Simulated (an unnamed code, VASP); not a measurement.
**One calculation of ZrTi, two programs**

File INCAR:

```
  PREC = Accurate
  ENCUT = 520
  EDIFF = 1E-6
  ISMEAR = 0
  SIGMA = 0.15
  LREAL = False
  LASPH = True
  NELM = 80
  ALGO = Fast
  ISIF = 2
  LWAVE = False
  LCHARG = True
  LELF = True
  LVHAR = True
  NBANDS = 19
```

Contents of KPOINTS:

```
Automatic mesh
0
Gamma
  18 18 10
```

POSCAR

```
ZrTi
1.0
    3.0226642034      0.0000000000      0.0000000000
   -1.5113321017      2.6177039873      0.0000000000
    0.0000000000      0.0000000000      4.8082506746
Zr Ti
1 1
Direct
    0.0000000000      0.0000000000      0.0000000000
    0.3333333333      0.6666666667      0.5000000000
```

Input for the unnamed code:

```yaml
crystal:
  lattice:
    - [3.0226642034, 0.0, 0.0]
    - [-1.5113321017, 2.6177039873, 0.0]
    - [0.0, 0.0, 4.8082506746]
  atoms:
    - { symbol: Zr, position: [0.0, 0.0, 0.0] }
    - { symbol: Ti, position: [0.3333333333, 0.6666666667, 0.5] }
basis:
  ecutwfc: 520.0
kpoints:
  mp_grid: { grid: [18, 18, 10] }
hamiltonian:
  xc: lda
  pseudopotentials: { kind: paw }
scf:
  occupations: { method: gaussian, width: 0.15 }
output:
  forces: true
  stress: true
  eigenvalues: true
  write_density: true
  write_potential: true
  elf: true
  volumetric_format: npy
```

Alike in both runs: task single point; functional LDA; k mesh 18 × 18 × 10; occupations gaussian, width 0.15 eV; no spin polarisation.

```csv
,VASP,unnamed code
version,VASP 6.6.1,unnamed code
potentials or method,"VASP PAW LDA potentials, release 64 (Zr_sv, Ti_sv)","scalar-relativistic, plane waves, PAW"
plane-wave cutoff (eV),520,520
valence electrons in the cell,24,24
```

The unnamed code gave:

* gap on the k mesh at the Fermi level (eV): none
* pressure (GPa): 0.0
* traceless stress, the component that is largest in VASP (GPa): -0.06

What did VASP give for the same quantities?

gap on the k mesh at the Fermi level (eV): none; pressure (GPa): 0.2; traceless stress, the component that is largest in VASP (GPa): -0.07.

LDA's correlation is that of Perdew and Zunger in VASP and of Perdew and Wang (1992) in the unnamed code. A gap of «none» marks a metal or a gap that the smearing closes.

Run times:

|  | unnamed code | VASP |
| --- | --- | --- |
| wall time | 36 s | not given |
| run on | 1 thread | 1 core |
| processor | Arm Neoverse N1 | AMD EPYC 7R13 (Zen 3) |
| launch command | `dft run input.yaml --threads 1 --pin off --max-ram 2048MiB --backend cpu --events-out ev --progress --plain --runs-dir out` | `mpirun -np 1 vasp_std > vasp.out` |

Each time is that of a single run on a host shared with other jobs, which can slow it. A time includes anything else that the run computed. The unnamed code was a development build. These times show the scale of the cost.
